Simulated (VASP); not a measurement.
## Ni: single point with HSE06

Crystal: Ni.

```
Ni
1.0
     0.00000    1.70210    1.70210
     1.70210    0.00000    1.70210
     1.70210    1.70210    0.00000
Ni
1
Direct
  0.00000 0.00000 0.00000
```

* Program: VASP 6.6.1
* Task: single point
* Functional: HSE06
* Potentials or basis: VASP PAW PBE potentials, release 64 (Ni)
* Cutoff: 520 eV
* k mesh: 8 × 8 × 8
* Occupations: fermi-dirac, width 0.05 eV
* Spin: collinear spin, ferromagnetic start
* Starting moments: [1.0] μB

```json
{
 "Pressure": "19.4 GPa",
 "Net moment": "0.70 μB per cell",
 "Site moments": "Ni +0.71 μB",
 "Valence electrons inside the program's atomic spheres": "Ni 9.55"
}
```

Levels at points of the mesh, in eV from the Fermi level:
Spin up:
```
           k point  band 1  band 2  band 3  band 4  band 5  band 6  band 7  band 8  band 9  band 10
(0.00, 0.00, 0.00)  -10.75   -4.76   -4.76   -4.76   -3.22   -3.22   25.95   30.76   30.76    30.76
(0.50, 0.00, 0.00)   -7.22   -4.67   -4.67   -2.34   -2.34   -0.38    6.98   24.26   28.09    28.09
(0.50, 0.50, 0.00)   -7.14   -6.83   -2.31   -2.27   -2.27    3.03   11.02   17.05   17.05    22.39
```
Spin down:
```csv
k point,band 3,band 4,band 5,band 6,band 7,band 8
"(0.00, 0.00, 0.00)",-2.45,-2.45,-2.35,-2.35,25.35,30.52
"(0.50, 0.00, 0.00)",-3.45,-0.92,0.17,0.17,8.07,23.82
"(0.50, 0.50, 0.00)",-1.37,1.09,1.09,2.43,11.23,16.82
```

Wall time 34 min on 1 thread of Intel(R) Xeon(R) Platinum 8488C (Sapphire Rapids) (shared host), peak memory 0.24 GiB.

Caveat: the k points lie up to 0.40 Å⁻¹ apart; the PAW data sets were made with another functional, which shifts forces and pressure a little.
